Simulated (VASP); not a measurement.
# Hf in VASP: notebook

The runs below take Hf through single point, with PBE.

All numbers are computed with VASP 6.6.1; they aren't measurements. Logs are shortened: lines on timing, memory, paths and dates and some standing lists are left out, and cuts for length are marked.

## 1. The cell of the first run

It takes space group P-3m1 (No. 164, trigonal). The conventional cell has a = 5.022 Å, b = 5.022 Å, c = 3.065 Å, α = 90.00°, β = 90.00°, γ = 120.00°. Hf (site symmetry -3m) has 14 Hf at 3.07 to 3.54 Å within 4.0 Å. Hf (site symmetry 3m) has 14 Hf at 3.07 to 3.56 Å within 4.0 Å.

This isn't the form of Hf at room conditions, which is hcp.

## 2. Single point, PBE

Input file INCAR:

```
PREC = Accurate
ENCUT = 520
EDIFF = 1E-7
ISMEAR = 0
SIGMA = 0.1
LREAL = F
LASPH = T
NELM = 60
ALGO = Normal
ISIF = 2
LWAVE = F
LCHARG = T
GGA = PE
LELF = T
LVHAR = T
NBANDS = 22
```

Input file KPOINTS:

```
regular mesh
0
Gamma
  6 6 6
```

Input file POSCAR:

```
Hf
1.0
    5.0221506740      0.0000000029      0.0000000000
   -2.5110753396      4.3493100639      0.0000000000
    0.0000000000      0.0000000000      3.0652219969
Hf
3
Direct
    0.0000000000      0.0000000000      0.0000000000
    0.6666666667      0.3333333333      0.3375533679
    0.3333333333      0.6666666667      0.6624466321
```

Potentials or basis: VASP PAW PBE potentials, release 64 (Hf_pv).

Started as:

```bash
$ cat potpaw_PBE.64/Hf_pv/POTCAR > POTCAR
$ mpirun -np 1 vasp_std > vasp.out
```

OUTCAR:

```text
PREC = Accurate
   ENCUT = 520
   EDIFF = 1E-7
   ISMEAR = 0
   LREAL = F
   LASPH = T
   NELM = 60
   ISIF = 2
   GGA = PE

 ion  position               nearest neighbor table
   1  0.000  0.000  0.000-   2 3.08   3 3.08   2 3.08   3 3.08   2 3.08   3 3.08   3 3.54   2 3.54
                             3 3.54   2 3.54   3 3.54   2 3.54
   2  0.667  0.333  0.338-   3 3.07   3 3.07   3 3.07   1 3.08   1 3.08   1 3.08   1 3.54   1 3.54
                             1 3.54   3 3.56   3 3.56   3 3.56
   3  0.333  0.667  0.662-   2 3.07   2 3.07   2 3.07   1 3.08   1 3.08   1 3.08   1 3.54   1 3.54
                             1 3.54   2 3.56   2 3.56   2 3.56

  LATTYP: Found a hexagonal cell.
 ALAT       =     5.0221506740
 C/A-ratio  =     0.6103405087

  Lattice vectors:

 A1 = (   5.0221506740,   0.0000000029,   0.0000000000)
 A2 = (  -2.5110753396,   4.3493100639,   0.0000000000)
 A3 = (   0.0000000000,   0.0000000000,   3.0652219969)

Analysis of symmetry for initial positions (statically):
=====================================================================
 Subroutine PRICEL returns:
 Original cell was already a primitive cell.

 Routine SETGRP: Setting up the symmetry group for a
 hexagonal supercell.

 Subroutine GETGRP returns: Found 12 space group operations
 (whereof 12 operations were pure point group operations)
 out of a pool of 24 trial point group operations.

The static configuration has the point symmetry D_3d.

Analysis of symmetry for dynamics (positions and initial velocities):
=====================================================================
 Subroutine PRICEL returns:
 Original cell was already a primitive cell.

 Routine SETGRP: Setting up the symmetry group for a
 hexagonal supercell.

 Subroutine GETGRP returns: Found 12 space group operations
 (whereof 12 operations were pure point group operations)
 out of a pool of 24 trial point group operations.

The dynamic configuration has the point symmetry D_3d.

 Subroutine INISYM returns: Found 12 space group operations
 (whereof 12 operations are pure point group operations),
 and found     1 'primitive' translations

----------------------------------------------------------------------------------------

                                     Primitive cell

  volume of cell :      66.9533

[... 86 lines left out ...]
   LSORBIT =      F    spin-orbit coupling
   LASPH  =      T    aspherical Exc in radial PAW
   ENCUT  =  520.0 eV  38.22 Ry    6.18 a.u.   9.34  9.34  5.70*2*pi/ulx,y,z
   NELM   =     60;   NELMIN=  2; NELMDL= -5     # of ELM steps
   EDIFF  = 0.1E-06   stopping-criterion for ELM
   LREAL  =      F    real-space projection
   EDIFFG = 0.1E-05   stopping-criterion for IOM
   NSW    =      0    number of steps for IOM
   IBRION =     -1    ionic relax: 0-MD 1-quasi-New 2-CG
   NFREE  =      0    steps in history (QN), initial steepest desc. (CG)
   ISIF   =      2    stress and relaxation
   ISYM   =      2    0-nonsym 1-usesym 2-fastsym
   POTIM  = 0.5000    time-step for ionic-motion
   TEBEG  =    0.0;   TEEND  =   0.0 temperature during run
   PSTRESS=    0.0 pullay stress
   NELECT =      30.0000    total number of electrons
   NUPDOWN=      -1.0000    fix difference up-down
   EMIN   =  10.00;   EMAX   =-10.00  energy-range for DOS
   EFERMI =   0.00;   METHOD = LEGACY
   ISMEAR =     0;   SIGMA  =   0.10  broadening in eV -4-tet -1-fermi 0-gaus
   EFERMI_NEDOS =   21; number of points for ismear=-14 and -15
   IALGO  =     38    algorithm
   IMIX   =      4    mixing-type and parameters
     AMIX     =   0.40;   BMIX     =  1.00
     AMIX_MAG =   1.60;   BMIX_MAG =  1.00
  volume/ion in A,a.u.               =      22.32       150.61
  Fermi-wavevector in a.u.,A,eV,Ry     =   1.252731  2.367319 21.352106  1.569336
  Thomas-Fermi vector in A             =   2.386618
   LORBIT       =      0    0 simple, 1 ext, 2 COOP (PROOUT), +10 PAW based schemes
   GGA     = PE    functional components
   LHFCALC =     F    Hartree Fock is set to
   AEXX    =    0.0000 exact exchange contribution
   IVDW    =     0    specifies the selected vdW correction
   LEPSILON=     F    determine dielectric tensor
   LRPA    =     F    only Hartree local field effects (RPA)
 non-spin polarized calculation
 Gauss-broadening in eV      SIGMA  =   0.10
  energy-cutoff  :      520.00
  volume of cell :       66.95
 maximum number of plane-waves:      1818
 NGX is ok and might be reduce to    40

 number of electron      30.0000002 magnetization

 Free energy of the ion-electron system (eV)
  ---------------------------------------------------
  ext. energy  EPLUGINS =         0.00000000
  ---------------------------------------------------
  free energy    TOTEN  =       -29.23974713 eV

  energy without entropy =      -29.21677934  energy(sigma->0) =      -29.22826324

 E-fermi :   4.6053     XC(G=0): -11.2948

 val. band max:        4.5949422005   @ k =   0.1667   0.0000   0.0000
 cond. band min:       4.6167601411   @ k =   0.3333   0.0000   0.0000
 fundamental gap:      0.0218179406
 Fermi energy:         4.6053150034

 k-point     1 :       0.0000    0.0000    0.0000
  band No.  band energies     occupation
      1     -25.8074      2.00000
      2     -25.8074      2.00000
      3     -25.8046      2.00000
      4     -25.8046      2.00000
      5     -25.3441      2.00000
      6     -25.3351      2.00000
[... 589 lines left out ...]
     21       9.1322      0.00000
     22       9.3114      0.00000

 [... further k-points ...]

------------------------ aborting loop because EDIFF is reached ----------------------------------------

  FORCE on cell =-STRESS in cart. coord.  units (eV):
  Direction    XX          YY          ZZ          XY          YZ          ZX
  --------------------------------------------------------------------------------------
  -------------------------------------------------------------------------------------
  Total       -0.1151270     -0.1151270     -0.2394918      0.0000000      0.0000000      0.0000000
  in kB       -2.7549616     -2.7549616     -5.7309847      0.0000000      0.0000000      0.0000000
  external PRESSURE =      -3.7469693 kB  Pullay stress =       0.0000000 kB

 VOLUME and BASIS-vectors are now :
 -----------------------------------------------------------------------------
  energy-cutoff  :      520.00
  volume of cell :       66.95
      direct lattice vectors                 reciprocal lattice vectors
     5.022150674  0.000000003  0.000000000     0.199117881  0.114960762  0.000000000
    -2.511075340  4.349310064  0.000000000    -0.000000000  0.229921524  0.000000000
     0.000000000  0.000000000  3.065221997     0.000000000  0.000000000  0.326240645

 POSITION                                       TOTAL-FORCE (eV/Angst)
 -----------------------------------------------------------------------------------
      0.00000      0.00000      0.00000        -0.000000     -0.000000      0.000000
      2.51108      1.44977      1.03468        -0.000000      0.000000     -0.002692
     -0.00000      2.89954      2.03055         0.000000     -0.000000      0.002692
 -----------------------------------------------------------------------------------
    total drift:                                0.000000     -0.000000      0.000000

  FREE ENERGIE OF THE ION-ELECTRON SYSTEM (eV)
  ---------------------------------------------------
  free  energy   TOTEN  =       -29.2397471320 eV

  energy  without entropy=      -29.2167793408  energy(sigma->0) =      -29.22826324
```

Wall time 40 s (1 thread of Intel Xeon Platinum 8259CL at 2.50GHz (Skylake/Cascade Lake), shared host); peak memory 0.2 GiB.

What came out:

* Free energy: -29.2397 eV
* Pressure: -0.4 GPa
* Band gap on the k mesh: zero (bands 15 and 16 overlap by 0.88 eV)

Forces on the atoms (eV/Å):
```
Hf   0.000  0.000  0.000
Hf   0.000  0.000 -0.003
Hf   0.000  0.000  0.003
```

Stress tensor (GPa, compression positive):
```
-0.28  0.00  0.00
 0.00 -0.28  0.00
 0.00  0.00 -0.57
```

Levels at points of the mesh, in eV from the Fermi level:
| k point | band 13 | band 14 | band 15 | band 16 | band 17 | band 18 |
| --- | --- | --- | --- | --- | --- | --- |
| (0.00, 0.00, 0.00) | -0.56 | -0.56 | -0.56 | -0.56 | 1.48 | 1.53 |
| (0.50, 0.00, 0.00) | -0.52 | 0.05 | 0.07 | 0.25 | 0.30 | 1.05 |
| (0.00, 0.00, 0.50) | -2.43 | -0.67 | -0.67 | -0.60 | -0.60 | 4.80 |
| (0.50, 0.00, 0.50) | -1.25 | -1.20 | -0.50 | 0.39 | 0.48 | 1.07 |

Caveat: spin-orbit coupling is left out, which moves the levels of the heavy elements.

## 3. Single point, PBE

Input file INCAR:

```
  PREC = Accurate
  ENCUT = 520
  EDIFF = 1E-6
  ISMEAR = 0
  SIGMA = 0.1
  LREAL = F
  LASPH = T
  NELM = 100
  ALGO = Normal
  ISIF = 2
  LWAVE = F
  LCHARG = F
  GGA = PE
  NBANDS = 11
```

Input file KPOINTS:

```
Automatic mesh
0
Gamma
  22 22 22
```

Input file POSCAR:

```
Hf
1.0
   -1.7724363336      1.7724363336      1.7724363336
    1.7724363336     -1.7724363336      1.7724363336
    1.7724363336      1.7724363336     -1.7724363336
Hf
1
Direct
    0.0000000000      0.0000000000      0.0000000000
```

Potentials or basis: VASP PAW PBE potentials, release 64 (Hf_pv).

Started as:

```bash
$ cat potpaw_PBE.64/Hf_pv/POTCAR > POTCAR
$ mpirun -np 1 vasp_std > vasp.out
```

It took 41 s on 1 thread of Intel Xeon Platinum 8259CL at 2.50GHz (Skylake/Cascade Lake), shared host; peak memory 0.2 GiB.

It converged, with:

* Free energy: -9.7478 eV
* Pressure: -0.3 GPa
* Band gap on the k mesh: zero (bands 5 and 6 overlap by 2.37 eV)

Levels at points of the mesh, in eV from the Fermi level:
```csv
k point,band 3,band 4,band 5,band 6,band 7,band 8
"(0.00, 0.00, 0.00)",-29.81,-7.05,1.54,1.54,1.54,4.33
"(0.50, 0.00, 0.00)",-29.81,-3.38,-0.49,1.09,4.16,5.17
"(0.50, 0.50, 0.50)",-30.39,-2.58,-2.58,6.82,6.82,6.82
```

Caveat: spin-orbit coupling is left out, which moves the levels of the heavy elements.

The gap in the log of VASP goes by the Fermi energy; the results here count the filled bands.